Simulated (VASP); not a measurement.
**B2SbI3: relaxation of cell and atoms with PBE**

Crystal: B2SbI3.

```
B Sb I
1.0
     3.53451    0.00000    0.00000
     0.00000    3.53451    0.00000
     0.00000    0.00000   14.33422
B Sb I
2 1 3
Direct
  0.00000 0.00000 0.12294
  0.50000 0.50000 0.64728
  0.50000 0.50000 0.06218
  0.00000 0.00000 0.59544
  0.00000 0.00000 0.27465
  0.50000 0.50000 0.79750
```

The cell was generated, and may not be a known phase.

```
Program                : VASP 6.6.1
Task                   : relaxation of cell and atoms
Functional             : PBE
Potentials or basis    : VASP PAW PBE potentials, release 64 (B, Sb, I)
Cutoff                 : 600 eV
k mesh                 : 10 × 10 × 4
Occupations            : gaussian, width 0.1 eV
Spin                   : no spin polarisation
Dipole correction      : no
Further INCAR settings : ALGO = Normal; EDIFF = 1e-07; IBRION = 2; EDIFFG = -0.01; NSW = 100; ISIF = 3
```

- Relaxed volume: 30.14 Å³/atom
- Relaxed cell: a = 3.524 Å, b = 3.524 Å, c = 14.559 Å, α = 90.00°, β = 90.00°, γ = 90.00°
- Space group after relaxing (to 0.1 Å): P4mm (No. 99)
- Energy gained by relaxing: 0.4 meV/atom
- Ionic steps: 14
- Pressure after relaxing: 0.0 GPa
- Largest force after relaxing: 0.006 eV/Å
- Band gap on the k mesh: zero (bands 16 and 17 overlap by 3.53 eV)

Forces in eV/Å, atoms in the order of the input:
```
B    0.000  0.000 -0.006
B    0.000  0.000 -0.002
Sb   0.000  0.000  0.001
I    0.000  0.000  0.004
I    0.000  0.000  0.005
I    0.000  0.000 -0.002
```

The path:
| step | energy change (eV) | largest force (eV/Å) | pressure (GPa) | volume (Å³) |
| --- | --- | --- | --- | --- |
| 1 | 0.0000 | 0.0255 | -0.10 | 179.07 |
| 2 | -0.0008 | 0.0583 | -0.03 | 178.59 |
| 3 | -0.0008 | 0.0585 | -0.03 | 178.59 |
| 4 | -0.0010 | 0.0147 | 0.07 | 178.31 |
| 5 | -0.0010 | 0.0160 | 0.07 | 178.33 |
| 6 | -0.0012 | 0.0145 | 0.06 | 178.51 |
| 7 | -0.0016 | 0.0176 | 0.05 | 179.03 |
| 8 | -0.0021 | 0.0327 | 0.02 | 180.06 |
| 9 | -0.0018 | 0.0701 | -0.01 | 182.14 |
| 10 | -0.0022 | 0.0464 | 0.01 | 180.79 |
| 11 | -0.0016 | 0.1153 | -0.11 | 181.32 |
| 12 | -0.0023 | 0.0114 | -0.02 | 180.91 |
| 13 | -0.0023 | 0.0268 | 0.03 | 180.76 |
| 14 | -0.0023 | 0.0063 | 0.00 | 180.85 |

Final structure:
```
B Sb I
1.0
     3.52443    0.00000    0.00000
     0.00000    3.52443    0.00000
     0.00000    0.00000   14.55908
B Sb I
2 1 3
Direct
  0.00000 0.00000 0.12412
  0.50000 0.50000 0.64715
  0.50000 0.50000 0.06390
  0.00000 0.00000 0.59629
  0.00000 0.00000 0.27352
  0.50000 0.50000 0.79502
```

Levels at points of the mesh, in eV from the Fermi level:
| k point | band 12 | band 13 | band 14 | band 15 | band 16 | band 17 | band 18 | band 19 | band 20 |
| --- | --- | --- | --- | --- | --- | --- | --- | --- | --- |
| (0.00, 0.00, 0.00) | -1.43 | -1.08 | -0.44 | -0.44 | 0.39 | 0.39 | 0.81 | 3.12 | 3.78 |
| (0.50, 0.00, 0.00) | -1.33 | -1.01 | -0.80 | -0.48 | 1.59 | 1.78 | 1.79 | 2.29 | 2.54 |
| (0.50, 0.50, 0.00) | -3.54 | -3.04 | -3.04 | -2.65 | -2.54 | -1.94 | 0.52 | 2.68 | 2.68 |
| (0.00, 0.00, 0.50) | -1.43 | -1.14 | -0.44 | -0.44 | 0.39 | 0.39 | 0.82 | 3.21 | 3.84 |
| (0.50, 0.00, 0.50) | -1.33 | -1.03 | -0.80 | -0.48 | 1.59 | 1.84 | 1.84 | 2.29 | 2.55 |
| (0.50, 0.50, 0.50) | -3.54 | -3.04 | -3.04 | -2.65 | -2.54 | -1.93 | 0.52 | 2.73 | 2.73 |

Wall time 66 min on 1 thread of Intel Xeon 8259CL (shared host), peak memory 0.52 GiB.

Caveat: spin-orbit coupling is left out, which moves the levels of the heavy elements; this functional lacks dispersion, which binds layers or chains, so the pressure and a relaxed spacing across them are unreliable.
